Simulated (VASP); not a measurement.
# CaB15N16 (a cell with a defect) in VASP: a series of runs

The runs below take CaB15N16 (a cell with a defect) through electric field gradients, with PBE.

Program: VASP 6.6.1. These are calculated values, not measurements. Logs are shortened: lines on timing, memory, paths and dates and some standing lists are left out, and cuts for length are marked.

**1. The cell of the first run**

The cell holds a defect, 32 atoms: a = 6.277 Å, b = 6.277 Å, c = 6.277 Å, α = 109.47°, β = 109.47°, γ = 109.47°.

**2. Electric field gradients, PBE, collinear spin**

The input, INCAR:

```
SYSTEM = CaB15N16
ALGO     = Normal         ! electronic algorithm
EDIFF    = 1E-8           ! SCF threshold, eV
ENCUT    = 520            ! plane-wave cutoff, eV
GGA      = PE             ! functional
ISIF     = 2              ! what is computed and relaxed
ISMEAR   = 0              ! smearing method
ISPIN    = 2              ! spin polarisation
LASPH    = .TRUE.         ! aspherical terms in the spheres
LCHARG   = .FALSE.        ! write CHGCAR
LEFG     = .TRUE.       
LORBIT   = 11             ! projections on sites
LREAL    = Auto         
LWAVE    = .FALSE.        ! write WAVECAR
MAGMOM   = 0 0 0 0 0 0 0 0 0 0 0 0 0 0 0 0.06 0.1 0.02 0.02 0.02 0.02 0.1 0.1 0.02 0.02 0.1 0.02 0.02 0.02 0.02 0.02 0.02 ! initial moments
NBANDS   = 94             ! bands
NELM     = 150            ! most SCF steps
NUPDOWN  = 1.0            ! fixed moment
PREC     = Accurate       ! precision mode
SIGMA    = 0.01           ! smearing width, eV
```

The input, KPOINTS:

```
Automatic mesh
0
Gamma
  1 1 1
  0.25 0.25 0.25
```

The input, POSCAR:

```
CaB15N16
1.0
   -3.6241103844      3.6241103844     -3.6241103844
    3.6241103844      3.6241103844      3.6241103844
    3.6241103844     -3.6241103844     -3.6241103844
B Ca N
15 1 16
Direct
   -0.0123370361     -0.0123370361     -0.0107583723
    0.0015786638      0.2500000000      0.7623370361
    0.0015786638      0.5123370361      0.5000000000
   -0.0123370361      0.7392416277      0.2376629639
    0.2500000000      0.0015786638      0.7623370361
    0.2500000000      0.5123370361      0.2515786638
    0.2500000000      0.7500000000      0.0000000000
    0.5123370361      0.0015786638      0.5000000000
    0.5123370361      0.2500000000      0.2515786638
    0.4984213362      0.4984213362      0.0107583723
    0.4984213362      0.7607583723      0.7484213362
    0.7392416277     -0.0123370361      0.2376629639
    0.7500000000      0.2500000000      0.0000000000
    0.7607583723      0.4984213362      0.7484213362
    0.7500000000      0.7500000000      0.5000000000
    0.2500000000      0.2500000000      0.5000000000
   -0.0640479928     -0.0640479928      0.1859520072
   -0.0046732555      0.2500000000      0.0069971542
    0.0116704098      0.5046732555      0.7546732555
   -0.0046732555      0.7569971542      0.5000000000
    0.2500000000     -0.0046732555      0.0069971542
    0.2500000000      0.2500000000      0.8140479928
    0.2500000000      0.5640479928      0.5000000000
    0.2500000000      0.7569971542      0.2453267445
    0.5046732555      0.0116704098      0.7546732555
    0.5640479928      0.2500000000      0.5000000000
    0.5046732555      0.5046732555      0.2616704098
    0.4883295902      0.7430028458     -0.0069971542
    0.7569971542     -0.0046732555      0.5000000000
    0.7569971542      0.2500000000      0.2453267445
    0.7430028458      0.4883295902     -0.0069971542
    0.7430028458      0.7430028458      0.7383295902
```

Potentials or basis: VASP PAW PBE potentials, release 64 (B, Ca_sv, N).

On the command line:

```sh
cat potpaw_PBE.64/B/POTCAR potpaw_PBE.64/Ca_sv/POTCAR potpaw_PBE.64/N/POTCAR > POTCAR
mpirun -np 1 vasp_std > vasp.out
```

OUTCAR:

```text
SYSTEM = CaB15N16
   EDIFF = 1E-8
   ENCUT = 520
   GGA = PE
   ISIF = 2
   ISMEAR = 0
   ISPIN = 2
   LASPH = .TRUE.
   LORBIT = 11
   LREAL = Auto
   NELM = 150
   NUPDOWN = 1.0
   PREC = Accurate

 ion  position               nearest neighbor table
   1  0.988  0.988  0.989-  17 1.48  32 1.55  21 1.60  18 1.60  16 2.62
   2  0.002  0.250  0.762-  22 1.48  18 1.55  19 1.60  29 1.60  16 2.62
   3  0.002  0.512  0.500-  23 1.48  20 1.55  19 1.60  30 1.60  16 2.62
   4  0.988  0.739  0.238-  17 1.48  31 1.55  24 1.60  20 1.60  16 2.62
   5  0.250  0.002  0.762-  22 1.48  21 1.55  25 1.60  20 1.60  16 2.62
   6  0.250  0.512  0.252-  23 1.48  24 1.55  27 1.60  18 1.60  16 2.62
   7  0.250  0.750  0.000-  28 1.53  19 1.53  24 1.53  21 1.53
   8  0.512  0.002  0.500-  26 1.48  29 1.55  25 1.60  24 1.60  16 2.62
   9  0.512  0.250  0.252-  26 1.48  30 1.55  27 1.60  21 1.60  16 2.62
  10  0.498  0.498  0.011-  22 1.48  27 1.55  28 1.60  31 1.60  16 2.62
  11  0.498  0.761  0.748-  23 1.48  25 1.55  28 1.60  32 1.60  16 2.62
  12  0.739  0.988  0.238-  17 1.48  28 1.55  29 1.60  30 1.60  16 2.62
  13  0.750  0.250  0.000-  31 1.53  25 1.53  30 1.53  18 1.53
  14  0.761  0.498  0.748-  26 1.48  19 1.55  31 1.60  32 1.60  16 2.62
  15  0.750  0.750  0.500-  32 1.53  27 1.53  29 1.53  20 1.53
  16  0.250  0.250  0.500-  17 1.97  22 1.97  23 1.97  26 1.97  14 2.62  11 2.62   2 2.62   9 2.62
                             4 2.62  12 2.62   5 2.62   6 2.62   8 2.62   1 2.62  10 2.62   3 2.62
  17  0.936  0.936  0.186-   1 1.48   4 1.48  12 1.48  16 1.97
  18  0.995  0.250  0.007-  13 1.53   2 1.55   6 1.60   1 1.60
  19  0.012  0.505  0.755-   7 1.53  14 1.55   2 1.60   3 1.60
  20  0.995  0.757  0.500-  15 1.53   3 1.55   5 1.60   4 1.60
  21  0.250  0.995  0.007-   7 1.53   5 1.55   1 1.60   9 1.60
  22  0.250  0.250  0.814-   2 1.48   5 1.48  10 1.48  16 1.97
[... 8 lines left out ...]
  31  0.743  0.488  0.993-  13 1.53   4 1.55  10 1.60  14 1.60
  32  0.743  0.743  0.738-  15 1.53   1 1.55  14 1.60  11 1.60

  LATTYP: Found a body centered cubic cell.
 ALAT       =     7.2482207688

  Lattice vectors:

 A1 = (  -3.6241103844,   3.6241103844,  -3.6241103844)
 A2 = (   3.6241103844,   3.6241103844,   3.6241103844)
 A3 = (   3.6241103844,  -3.6241103844,  -3.6241103844)

Analysis of symmetry for initial positions (statically):
=====================================================================
 Subroutine PRICEL returns:
 Original cell was already a primitive cell.

 Routine SETGRP: Setting up the symmetry group for a
 body centered cubic supercell.

 Subroutine GETGRP returns: Found 24 space group operations
 (whereof  2 operations were pure point group operations)
 out of a pool of 48 trial point group operations.

The static configuration has the point symmetry C_1h.
 The point group associated with its full space group is T_d .

Analysis of symmetry for dynamics (positions and initial velocities):
=====================================================================
 Subroutine PRICEL returns:
 Original cell was already a primitive cell.

 Routine SETGRP: Setting up the symmetry group for a
 body centered cubic supercell.

 Subroutine GETGRP returns: Found 24 space group operations
 (whereof  2 operations were pure point group operations)
 out of a pool of 48 trial point group operations.

The dynamic configuration has the point symmetry C_1h.
 The point group associated with its full space group is T_d .

Analysis of structural, dynamic, and magnetic symmetry:
=====================================================================
 Subroutine PRICEL returns:
 Original cell was already a primitive cell.

 Routine SETGRP: Setting up the symmetry group for a
 body centered cubic supercell.

 Subroutine GETGRP returns: Found 24 space group operations
 (whereof  2 operations were pure point group operations)
 out of a pool of 48 trial point group operations.

The overall configuration has the point symmetry C_1h.
 The point group associated with its full space group is T_d .

 Subroutine INISYM returns: Found 24 space group operations
 (whereof  2 operations are pure point group operations),
 and found     1 'primitive' translations

----------------------------------------------------------------------------------------
[... 174 lines left out ...]
  free energy    TOTEN  =      -262.38396849 eV

  energy without entropy =     -262.37625537  energy(sigma->0) =     -262.38011193

 E-fermi :   8.1113     XC(G=0): -12.9297

 val. band max:        8.1082421059   @ k =   0.2500   0.2500   0.2500
 cond. band min:      14.0205053434   @ k =   0.2500   0.2500   0.2500
 fundamental gap:      5.9122632375
 Fermi energy:         7.9426518448

 spin component 1

 k-point     1 :       0.2500    0.2500    0.2500
  band No.  band energies     occupation
      1     -29.4368      1.00000
      2     -12.2235      1.00000
      3     -12.2235      1.00000
      4     -12.2235      1.00000
      5     -10.7580      1.00000
      6     -10.7580      1.00000
[... 71 lines left out ...]
     78      15.1783      0.00000
     79      15.1783      0.00000
 Fermi energy:         8.1112876968

 spin component 2

 k-point     1 :       0.2500    0.2500    0.2500
  band No.  band energies     occupation
      1     -29.3586      1.00000
      2     -12.1303      1.00000
      3     -12.1303      1.00000
      4     -12.1303      1.00000
      5     -10.7039      1.00000
      6     -10.7039      1.00000
[... 71 lines left out ...]
     78      15.2111      0.00000
     79      15.2111      0.00000
 [bands above 79 left out]

------------------------ aborting loop because EDIFF is reached ----------------------------------------

  FORCE on cell =-STRESS in cart. coord.  units (eV):
  Direction    XX          YY          ZZ          XY          YZ          ZX
  --------------------------------------------------------------------------------------
  -------------------------------------------------------------------------------------
  Total       38.2622835     38.2622835     38.2622835      0.0000000      0.0000000     -0.0000000
  in kB      321.9713476    321.9713476    321.9713476      0.0000000      0.0000000     -0.0000000
  external PRESSURE =     321.9713476 kB  Pullay stress =       0.0000000 kB

 VOLUME and BASIS-vectors are now :
 -----------------------------------------------------------------------------
  energy-cutoff  :      520.00
  volume of cell :      190.40
      direct lattice vectors                 reciprocal lattice vectors
    -3.624110384  3.624110384 -3.624110384     0.000000000  0.137964893 -0.137964893
     3.624110384  3.624110384  3.624110384     0.137964893  0.137964893  0.000000000
     3.624110384 -3.624110384 -3.624110384     0.137964893  0.000000000 -0.137964893

 POSITION                                       TOTAL-FORCE (eV/Angst)
 -----------------------------------------------------------------------------------
      3.58512      3.57368     -3.58512        -0.004872      0.026360      0.004872
      3.66310     -1.85104     -1.86249         0.004872     -0.004872      0.026360
      3.66310      0.05043      0.03899         0.004872     -0.026360      0.004872
     -0.03899      5.39718     -1.76162        -0.004872     -0.004872     -0.026360
      1.86249     -1.85104     -3.66310        -0.026360     -0.004872     -0.004872
      1.86249      1.85104      0.03899        -0.026360      0.004872      0.004872
[... 24 lines left out ...]
      2.67579      0.86373     -4.52172         0.003712      0.003712      0.013064
      2.67579      2.70966     -2.67579         0.003712     -0.013064     -0.003712
 -----------------------------------------------------------------------------------
    total drift:                               -0.000004     -0.000005      0.000004

  FREE ENERGIE OF THE ION-ELECTRON SYSTEM (eV)
  ---------------------------------------------------
  free  energy   TOTEN  =      -262.3839684889 eV

  energy  without entropy=     -262.3762553729  energy(sigma->0) =     -262.38011193

 Electric field gradients (V/A^2)
---------------------------------------------------------------------
 ion       V_xx      V_yy      V_zz      V_xy      V_xz      V_yz
---------------------------------------------------------------------
   1       1.615    -3.230     1.615     1.523     3.829    -1.523
   2       1.616     1.615    -3.231     3.829    -1.524     1.523
   3       1.616    -3.231     1.615     1.524    -3.829     1.523
   4       1.615     1.615    -3.230    -3.829    -1.523    -1.523
   5      -3.231     1.615     1.616    -1.523    -1.524    -3.829
   6      -3.231     1.616     1.615     1.524     1.523    -3.829
[... 24 lines left out ...]
  31      -0.793    -0.793     1.585   -11.454    -3.121    -3.121
  32      -0.793     1.585    -0.793     3.121    11.454    -3.121
---------------------------------------------------------------------

 Electric field gradients after diagonalization (V/A^2)
 (convention: |V_zz| > |V_xx| > |V_yy|)
----------------------------------------------------------------------
 ion       V_xx      V_yy      V_zz     asymmetry (V_yy - V_xx)/ V_zz
----------------------------------------------------------------------
   1      -4.935    -0.509     5.444       0.813
   2      -4.935    -0.509     5.444       0.813
   3      -4.935    -0.509     5.444       0.813
   4      -4.935    -0.509     5.444       0.813
   5      -4.935    -0.509     5.444       0.813
   6      -4.935    -0.509     5.444       0.813
[... 24 lines left out ...]
  31      10.661     2.874   -13.535       0.575
  32      10.661     2.874   -13.535       0.575
----------------------------------------------------------------------

           NMR quadrupolar parameters

 Cq : quadrupolar parameter    Cq=e*Q*V_zz/h
 eta: asymmetry parameters     (V_yy - V_xx)/ V_zz
 Q  : nuclear electric quadrupole moment in mb (millibarn)
----------------------------------------------------------------------
 ion       Cq(MHz)       eta       Q (mb)
----------------------------------------------------------------------
   1       0.013       0.813       1.000
   2       0.013       0.813       1.000
   3       0.013       0.813       1.000
   4       0.013       0.813       1.000
   5       0.013       0.813       1.000
   6       0.013       0.813       1.000
[... 24 lines left out ...]
  31      -0.033       0.575       1.000
  32      -0.033       0.575       1.000
----------------------------------------------------------------------

 total charge

# of ion       s       p       d       tot
------------------------------------------
    1        0.680   1.396   0.000   2.075
    2        0.680   1.396   0.000   2.075
    3        0.680   1.396   0.000   2.075
    4        0.680   1.396   0.000   2.075
    5        0.680   1.396   0.000   2.075
    6        0.680   1.396   0.000   2.075
[... 24 lines left out ...]
   31        1.216   2.761   0.000   3.977
   32        1.216   2.761   0.000   3.977
--------------------------------------------------
tot         31.955  71.689   0.835 104.479

 magnetization (x)

# of ion       s       p       d       tot
------------------------------------------
    1       -0.001  -0.002   0.000  -0.003
    2       -0.001  -0.002   0.000  -0.003
    3       -0.001  -0.002   0.000  -0.003
    4       -0.001  -0.002   0.000  -0.003
    5       -0.001  -0.002   0.000  -0.003
    6       -0.001  -0.002   0.000  -0.003
[... 24 lines left out ...]
   31        0.001   0.020   0.000   0.022
   32        0.001   0.020   0.000   0.022
--------------------------------------------------
tot          0.025   0.716   0.081   0.822
```

Run time: 2.3 min. Hardware: 1 thread of Intel Xeon Platinum 8488C (Sapphire Rapids), shared host; peak memory 0.41 GiB.

Results:

```
Free energy                                           : -262.3840 eV
Pressure                                              : 32.2 GPa
Largest force                                         : 0.085 eV/Å
Net moment                                            : 1.00 μB per cell
Site moments                                          : B -0.00, +0.01 (each value once); Ca +0.10; N +0.12, +0.02 (each value once) μB
Largest electric field gradient by atom               : B +5.4, -3.1 (each value once); Ca +0.0; N -49.1, -13.5 (each value once) V/Å²
Valence electrons inside the program's atomic spheres : B 2.08, 2.18 (each value once); Ca 8.94; N 4.10, 3.98 (each value once)
```

Forces in eV/Å, atoms in the order of the input:
```
B   -0.005  0.026  0.005
B    0.005 -0.005  0.026
B    0.005 -0.026  0.005
B   -0.005 -0.005 -0.026
B   -0.026 -0.005 -0.005
B   -0.026  0.005  0.005
B    0.000  0.000  0.000
B   -0.005 -0.026 -0.005
B   -0.005  0.005  0.026
B    0.005  0.026 -0.005
B    0.005  0.005 -0.026
B    0.026 -0.005  0.005
B    0.000  0.000  0.000
B    0.026  0.005 -0.005
B    0.000  0.000  0.000
Ca   0.000  0.000  0.000
N   -0.049 -0.049  0.049
N   -0.004  0.004 -0.013
N   -0.013 -0.004  0.004
N   -0.004  0.013 -0.004
N    0.013  0.004  0.004
N    0.049 -0.049 -0.049
N    0.049  0.049  0.049
N    0.013 -0.004 -0.004
N   -0.004 -0.004  0.013
N   -0.049  0.049 -0.049
N   -0.004 -0.013  0.004
N   -0.013  0.004 -0.004
N    0.004  0.013  0.004
N    0.004 -0.004 -0.013
N    0.004  0.004  0.013
N    0.004 -0.013 -0.004
```

Electric field gradients, principal values (V/Å²):
```
 atom   least  middle  greatest (by size)
  1 B  -0.509  -4.935               5.444
  2 B  -0.509  -4.935               5.444
  3 B  -0.509  -4.935               5.444
  4 B  -0.509  -4.935               5.444
  5 B  -0.509  -4.935               5.444
  6 B  -0.509  -4.935               5.444
  7 B   1.540   1.542              -3.082
  8 B  -0.509  -4.935               5.444
  9 B  -0.509  -4.935               5.444
 10 B  -0.509  -4.934               5.443
 11 B  -0.509  -4.934               5.443
 12 B  -0.509  -4.935               5.444
 13 B   1.540   1.542              -3.082
 14 B  -0.509  -4.934               5.443
 15 B   1.540   1.542              -3.082
16 Ca  -0.001  -0.001               0.002
 17 N  24.533  24.533             -49.065
 18 N   2.875  10.660             -13.534
 19 N   2.875  10.661             -13.536
 20 N   2.875  10.660             -13.534
 21 N   2.875  10.660             -13.534
 22 N  24.529  24.532             -49.061
 23 N  24.529  24.532             -49.061
 24 N   2.875  10.660             -13.534
 25 N   2.875  10.661             -13.536
 26 N  24.529  24.532             -49.061
 27 N   2.875  10.661             -13.536
 28 N   2.874  10.661             -13.535
 29 N   2.875  10.660             -13.534
 30 N   2.875  10.660             -13.534
 31 N   2.874  10.661             -13.535
 32 N   2.874  10.661             -13.535
```

Caveat: the k points lie up to 1.23 Å⁻¹ apart, too coarse for converged energies, forces and pressures; without QUAD_EFG the Cq values of the log hold for a quadrupole moment of 1 mb, not for the nuclei; the total moment is fixed, so each spin has its own Fermi level and the state may be an excited one.

[end of part 1 of 2]
